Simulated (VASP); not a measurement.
DyAgH2, 8 atoms in the cell. The structure is hexagonal, space group P6_3/mmc (No. 194). Conventional cell: a = 4.055 Å, b = 4.055 Å, c = 10.012 Å, α = 90.00°, β = 90.00°, γ = 120.00°. Within 3.8 Å of Dy (site symmetry -6m2) lie 8 H at 2.90 to 3.15 Å and 6 Ag at 3.43 Å. Ag (site symmetry -3m) has 6 H at 2.37 Å within 3.1 Å. Within 3.2 Å of H (site symmetry 3m) lie 3 Ag at 2.37 Å and 3 H at 2.47 Å and 4 Dy at 2.90 to 3.15 Å. The cell was generated, and may not be a known phase.

- Program: VASP 6.6.1
- Task: relaxation of cell and atoms
- Functional: PBE
- Potentials or basis: VASP PAW PBE potentials, release 64 (Dy_3, Ag, H), 4f in core
- Cutoff: 500 eV
- k mesh: 5 × 5 × 2
- Occupations: gaussian, width 0.2 eV
- Spin: no spin polarisation
- Dipole correction: no
- Further INCAR settings: ALGO = Normal; EDIFF = 1e-07; IBRION = 2; EDIFFG = -0.08; NSW = 36; ISIF = 3

Potentials or basis: VASP PAW PBE potentials, release 64 (Dy_3, Ag, H), 4f in core.

Command:

```console
$ cat potpaw_PBE.64/Dy_3/POTCAR potpaw_PBE.64/Ag/POTCAR potpaw_PBE.64/H/POTCAR > POTCAR
$ mpirun -np 1 vasp_std > vasp.out
```

Hardware: 1 thread of Intel(R) Xeon(R) Platinum 8559C (Emerald Rapids), with other jobs on the host.

Task: How long does it take, and how much memory?

Result: It took 5 min on 1 thread of Intel(R) Xeon(R) Platinum 8559C (Emerald Rapids), on a shared host, peak memory 0.29 GiB. Counts: scf iterations 110, k points 10, ion steps 10.
